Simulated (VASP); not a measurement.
# GaN (v_hb.b) in VASP: single point with PBE+D3(BJ)

Aim: the single point of GaN (v_hb.b) with PBE+D3(BJ).

All numbers are computed with VASP 6.6.1; they aren't measurements. Logs are shortened: lines on timing, memory, paths and dates and some standing lists are left out, and cuts for length are marked.

**1. The cell of the first run**

The cell holds a slab with vacuum, 2 atoms: a = 3.207 Å, b = 3.207 Å, c = 21.320 Å, α = 90.00°, β = 90.00°, γ = 120.00°.

**2. Single point, PBE+D3(BJ)**

INCAR reads:

```
SYSTEM = GaN
PREC = Accurate
ENCUT = 520
EDIFF = 1E-6
ISMEAR = 0
SIGMA = 0.04
LREAL = .False.
LASPH = .True.
NELM = 120
ALGO = Normal
ISIF = 2
LWAVE = .False.
LCHARG = .False.
LDIPOL = .True.
IDIPOL = 3
DIPOL = 0.5 0.5 0.643
GGA = PE
IVDW = 12
NBANDS = 16
GGA_COMPAT = .False.
NELMDL = -8
```

KPOINTS reads:

```
Automatic mesh
0
Gamma
  12 12 1
  0 0 0
```

POSCAR reads:

```
GaN
1.0
    3.2065025127      0.0000000000      0.0000000000
   -1.6032512563      2.7769126333      0.0000000000
    0.0000000000      0.0000000000     21.3200000000
Ga N
1 1
Direct
    0.3333333333      0.6666666667      0.6416348891
    0.0000000000      0.0000000000      0.6440478685
```

Potentials or basis: VASP PAW PBE potentials, release 64 (Ga_d, N).

Run with:

```
cat potpaw_PBE.64/Ga_d/POTCAR potpaw_PBE.64/N/POTCAR > POTCAR
mpirun -np 1 vasp_std > vasp.out
```

OUTCAR:

```text
SYSTEM = GaN
   PREC = Accurate
   ENCUT = 520
   EDIFF = 1E-6
   ISMEAR = 0
   LREAL = .False.
   LASPH = .True.
   NELM = 120
   ISIF = 2
   GGA = PE
   IVDW = 12
   NELMDL = -8
 IVDW          = 12

 ion  position               nearest neighbor table
   1  0.333  0.667  0.642-   2 1.85   2 1.85   2 1.85
   2  0.000  0.000  0.644-   1 1.85   1 1.85   1 1.85

  LATTYP: Found a hexagonal cell.
 ALAT       =     3.2065025127
 C/A-ratio  =     6.6489890201

  Lattice vectors:

 A1 = (   3.2065025127,   0.0000000000,   0.0000000000)
 A2 = (  -1.6032512563,   2.7769126333,   0.0000000000)
 A3 = (   0.0000000000,   0.0000000000,  21.3200000000)

Analysis of symmetry for initial positions (statically):
=====================================================================
 Subroutine PRICEL returns:
 Original cell was already a primitive cell.

 Routine SETGRP: Setting up the symmetry group for a
 hexagonal supercell.

 Subroutine GETGRP returns: Found  6 space group operations
 (whereof  6 operations were pure point group operations)
 out of a pool of 24 trial point group operations.

The static configuration has the point symmetry C_3v.

Analysis of symmetry for dynamics (positions and initial velocities):
=====================================================================
 Subroutine PRICEL returns:
 Original cell was already a primitive cell.

 Routine SETGRP: Setting up the symmetry group for a
 hexagonal supercell.

 Subroutine GETGRP returns: Found  6 space group operations
 (whereof  6 operations were pure point group operations)
 out of a pool of 24 trial point group operations.

The dynamic configuration has the point symmetry C_3v.

 Subroutine INISYM returns: Found  6 space group operations
 (whereof  6 operations are pure point group operations),
 and found     1 'primitive' translations

----------------------------------------------------------------------------------------

                                     Primitive cell

  volume of cell :     189.8371

  direct lattice vectors                    reciprocal lattice vectors
     3.206502513  0.000000000  0.000000000     0.311866277  0.180056079  0.000000000
    -1.603251256  2.776912633  0.000000000     0.000000000  0.360112158  0.000000000
     0.000000000  0.000000000 21.320000000     0.000000000  0.000000000  0.046904315

  length of vectors
     3.206502513  3.206502513 21.320000000     0.360112158  0.360112158  0.046904315

  position of ions in fractional coordinates (direct lattice)
     0.333333333  0.666666667  0.641634889
     0.000000000  0.000000000  0.644047869

  ion indices of the primitive-cell ions
   primitive index   ion index
                 1           1
                 2           2

----------------------------------------------------------------------------------------

 KPOINTS: Automatic mesh

Automatic generation of k-mesh.
 Grid dimensions read from file:
 generate k-points for:   12   12    1

 Generating k-lattice:

  Cartesian coordinates                     Fractional coordinates (reciprocal lattice)
     0.025988856  0.015004673  0.000000000     0.083333333  0.000000000  0.000000000
     0.000000000  0.030009346  0.000000000     0.000000000  0.083333333  0.000000000
     0.000000000  0.000000000  0.046904315     0.000000000  0.000000000  1.000000000

  Length of vectors
     0.030009346  0.030009346  0.046904315

  Shift w.r.t. Gamma in fractional coordinates (k-lattice)
     0.000000000  0.000000000  0.000000000

 Subroutine IBZKPT returns following result:
 ===========================================

 Found     19 irreducible k-points:

 Following reciprocal coordinates:
            Coordinates               Weight
  0.000000  0.000000  0.000000      1.000000
  0.083333 -0.000000  0.000000      6.000000
  0.166667 -0.000000  0.000000      6.000000
  0.250000 -0.000000  0.000000      6.000000
  0.333333 -0.000000  0.000000      6.000000
  0.416667 -0.000000  0.000000      6.000000
[... 11 lines left out ...]
  0.333333  0.250000  0.000000     12.000000
  0.333333  0.333333  0.000000      2.000000
   k-points           NKPTS =     19   k-points in BZ     NKDIM =     19   number of bands    NBANDS=     16
   number of dos      NEDOS =    301   number of ions     NIONS =      2
   total plane-waves  NPLWV =  92160
   dimension x,y,z NGX =    24 NGY =   24 NGZ =  160
   dimension x,y,z NGXF=    48 NGYF=   48 NGZF=  320
   ions per type =               1   1
   NGX,Y,Z   is equivalent  to a cutoff of  12.44, 12.44, 12.48 a.u.
   NGXF,Y,Z  is equivalent  to a cutoff of  24.89, 24.89, 24.95 a.u.
 SYSTEM =  GaN
   PREC   = accura    normal or accurate (medium, high low for compatibility)
   ISTART =      0    job   : 0-new  1-cont  2-samecut
   ICHARG =      2    charge: 1-file 2-atom 10-const
   ISPIN  =      1    spin polarized calculation?
   LNONCOLLINEAR =      F non collinear calculations
   LSORBIT =      F    spin-orbit coupling
   LASPH  =      T    aspherical Exc in radial PAW
   ENCUT  =  520.0 eV  38.22 Ry    6.18 a.u.   5.96  5.96 39.64*2*pi/ulx,y,z
   NELM   =    120;   NELMIN=  2; NELMDL= -8     # of ELM steps
   EDIFF  = 0.1E-05   stopping-criterion for ELM
   LREAL  =      F    real-space projection
   EDIFFG = 0.1E-04   stopping-criterion for IOM
   NSW    =      0    number of steps for IOM
   IBRION =     -1    ionic relax: 0-MD 1-quasi-New 2-CG
   NFREE  =      0    steps in history (QN), initial steepest desc. (CG)
   ISIF   =      2    stress and relaxation
   ISYM   =      2    0-nonsym 1-usesym 2-fastsym
   POTIM  = 0.5000    time-step for ionic-motion
   TEBEG  =    0.0;   TEEND  =   0.0 temperature during run
   PSTRESS=    0.0 pullay stress
   NELECT =      18.0000    total number of electrons
   NUPDOWN=      -1.0000    fix difference up-down
   EMIN   =  10.00;   EMAX   =-10.00  energy-range for DOS
   EFERMI =   0.00;   METHOD = LEGACY
   ISMEAR =     0;   SIGMA  =   0.04  broadening in eV -4-tet -1-fermi 0-gaus
   EFERMI_NEDOS =   21; number of points for ismear=-14 and -15
   IALGO  =     38    algorithm
   IMIX   =      4    mixing-type and parameters
     AMIX     =   0.40;   BMIX     =  1.00
     AMIX_MAG =   1.60;   BMIX_MAG =  1.00
  volume/ion in A,a.u.               =      94.92       640.54
  Fermi-wavevector in a.u.,A,eV,Ry     =   0.746515  1.410709  7.582322  0.557285
  Thomas-Fermi vector in A             =   1.842355
   LORBIT       =      0    0 simple, 1 ext, 2 COOP (PROOUT), +10 PAW based schemes
   GGA     = PE    functional components
   LHFCALC =     F    Hartree Fock is set to
   AEXX    =    0.0000 exact exchange contribution
   IVDW    =    12    specifies the selected vdW correction
   LEPSILON=     F    determine dielectric tensor
   LRPA    =     F    only Hartree local field effects (RPA)
 non-spin polarized calculation
 Gauss-broadening in eV      SIGMA  =   0.04
  energy-cutoff  :      520.00
  volume of cell :      189.84
 maximum number of plane-waves:      5160
 NGX is ok and might be reduce to    24
   NGX = 11   NGY = 11   NGZ = 79

 dipolmoment           0.000000      0.000000     -0.000001 electrons x Angstroem

 number of electron      17.9999993 magnetization

 dipolmoment           0.000000      0.000000      0.015004 electrons x Angstroem

 Free energy of the ion-electron system (eV)
  ---------------------------------------------------
  ext. energy  EPLUGINS =         0.00000000
  ---------------------------------------------------
  free energy    TOTEN  =       -11.44991166 eV

  energy without entropy =      -11.44991166  energy(sigma->0) =      -11.44991166

 E-fermi :  -3.8196     XC(G=0):  -2.0771

 val. band max:       -4.0675425741   @ k =   0.3333   0.3333   0.0000
 cond. band min:      -1.8857599408   @ k =   0.0000   0.0000   0.0000
 fundamental gap:      2.1817826333
 Fermi energy:        -3.8195661879

 k-point     1 :       0.0000    0.0000    0.0000
  band No.  band energies     occupation
      1     -19.3431      2.00000
      2     -17.4211      2.00000
      3     -17.4211      2.00000
      4     -17.1786      2.00000
      5     -17.1786      2.00000
      6     -16.5126      2.00000
[... 8 lines left out ...]
     15       2.9587      0.00000
     16       3.3417      0.00000

 k-point     2 :       0.0833   -0.0000    0.0000
  band No.  band energies     occupation
      1     -19.2901      2.00000
      2     -17.4250      2.00000
      3     -17.4016      2.00000
      4     -17.1871      2.00000
      5     -17.1798      2.00000
      6     -16.4749      2.00000
[... 8 lines left out ...]
     15       3.1122      0.00000
     16       3.4093      0.00000

 k-point     3 :       0.1667   -0.0000    0.0000
  band No.  band energies     occupation
      1     -19.1495      2.00000
      2     -17.4290      2.00000
      3     -17.3474      2.00000
      4     -17.2101      2.00000
      5     -17.1829      2.00000
      6     -16.3566      2.00000
[... 8 lines left out ...]
     15       3.5362      0.00000
     16       3.6097      0.00000

 k-point     4 :       0.2500   -0.0000    0.0000
  band No.  band energies     occupation
      1     -18.9727      2.00000
      2     -17.4183      2.00000
      3     -17.2721      2.00000
      4     -17.2408      2.00000
      5     -17.1866      2.00000
      6     -16.1424      2.00000
[... 8 lines left out ...]
     15       3.9405      0.00000
     16       4.0995      0.00000

 k-point     5 :       0.3333   -0.0000    0.0000
  band No.  band energies     occupation
      1     -18.8222      2.00000
      2     -17.3894      2.00000
      3     -17.2704      2.00000
      4     -17.2055      2.00000
      5     -17.1790      2.00000
      6     -15.8290      2.00000
[... 8 lines left out ...]
     15       4.5521      0.00000
     16       4.6594      0.00000

 k-point     6 :       0.4167   -0.0000    0.0000
  band No.  band energies     occupation
      1     -18.7330      2.00000
      2     -17.3588      2.00000
      3     -17.2911      2.00000
      4     -17.1993      2.00000
      5     -17.1292      2.00000
      6     -15.4922      2.00000
[... 8 lines left out ...]
     15       5.3430      0.00000
     16       5.5334      0.00000
[... 172 lines left out ...]
 k-point    16 :       0.4167    0.1667    0.0000
  band No.  band energies     occupation
      1     -18.6598      2.00000
      2     -17.3783      2.00000
      3     -17.2918      2.00000
      4     -17.2150      2.00000
      5     -17.1129      2.00000
      6     -15.1674      2.00000
[... 8 lines left out ...]
     15       6.3875      0.00000
     16       6.5399      0.00000

 k-point    17 :       0.2500    0.2500    0.0000
  band No.  band energies     occupation
      1     -18.6780      2.00000
      2     -17.4046      2.00000
      3     -17.2813      2.00000
      4     -17.2182      2.00000
      5     -17.1292      2.00000
      6     -15.3184      2.00000
[... 8 lines left out ...]
     15       5.4765      0.00000
     16       5.6861      0.00000

 k-point    18 :       0.3333    0.2500    0.0000
  band No.  band energies     occupation
      1     -18.6331      2.00000
      2     -17.3963      2.00000
      3     -17.2850      2.00000
      4     -17.2264      2.00000
      5     -17.1170      2.00000
      6     -15.0692      2.00000
[... 8 lines left out ...]
     15       6.3886      0.00000
     16       6.4814      0.00000

 k-point    19 :       0.3333    0.3333    0.0000
  band No.  band energies     occupation
      1     -18.6138      2.00000
      2     -17.3992      2.00000
      3     -17.2825      2.00000
      4     -17.2334      2.00000
      5     -17.1165      2.00000
      6     -14.9667      2.00000
[... 8 lines left out ...]
     15       7.1277      0.00000
     16       7.3803      0.00000

------------------------ aborting loop because EDIFF is reached ----------------------------------------

 vacuum level on the upper side and lower side of the slab       (xc-potential included)        -0.008        -0.308

 Edisp (eV)   -0.17714

 E8    (eV) :    -0.0752

  FORCE on cell =-STRESS in cart. coord.  units (eV):
  Direction    XX          YY          ZZ          XY          YZ          ZX
  --------------------------------------------------------------------------------------
  -------------------------------------------------------------------------------------
  Total      -0.06686    -0.06686    -0.02468    -0.00000     0.00000     0.00000
  in kB      -0.56431    -0.56431    -0.20828    -0.00000     0.00000     0.00000
  external pressure =       -0.45 kB  Pullay stress =        0.00 kB

 VOLUME and BASIS-vectors are now :
 -----------------------------------------------------------------------------
  energy-cutoff  :      520.00
  volume of cell :      189.84
      direct lattice vectors                 reciprocal lattice vectors
     3.206502513  0.000000000  0.000000000     0.311866277  0.180056079  0.000000000
    -1.603251256  2.776912633  0.000000000     0.000000000  0.360112158  0.000000000
     0.000000000  0.000000000 21.320000000     0.000000000  0.000000000  0.046904315

 POSITION                                       TOTAL-FORCE (eV/Angst)
 -----------------------------------------------------------------------------------
     -0.00000      1.85128     13.67966        -0.000000      0.000000      0.180158
      0.00000      0.00000     13.73110         0.000000     -0.000000     -0.180158
 -----------------------------------------------------------------------------------
    total drift:                               -0.000004      0.000004     -0.000153

  FREE ENERGIE OF THE ION-ELECTRON SYSTEM (eV)
  ---------------------------------------------------
  free  energy   TOTEN  =       -11.6270532412 eV

  energy  without entropy=      -11.6270532412  energy(sigma->0) =      -11.62705324

 vacuum level on the upper side and lower side of the slab         1.232         0.926
```

It took 76 s on 1 thread of Intel Xeon Platinum 8375C at 2.90GHz (Ice Lake), shared host; peak memory 0.31 GiB.

What came out:

```
Free energy                : -11.6271 eV
Largest force              : 0.180 eV/Å
Band gap on the k mesh     : 2.18 eV, indirect (least direct gap 2.47 eV)
Dispersion energy per atom : -0.089 eV
```

Forces in eV/Å, atoms in the order of the input:
```
Ga   0.000  0.000  0.180
N    0.000  0.000 -0.180
```

Levels at points of the mesh, in eV from the valence-band top:
| k point | band 5 | band 6 | band 7 | band 8 | band 9 | band 10 | band 11 | band 12 | band 13 | band 14 |
| --- | --- | --- | --- | --- | --- | --- | --- | --- | --- | --- |
| (0.00, 0.00, 0.00) | -13.11 | -12.45 | -2.59 | -0.29 | -0.29 | 2.18 | 4.74 | 5.15 | 5.56 | 6.01 |
| (0.50, 0.00, 0.00) | -13.04 | -11.27 | -6.09 | -2.08 | -0.34 | 4.72 | 5.29 | 8.29 | 9.18 | 9.59 |
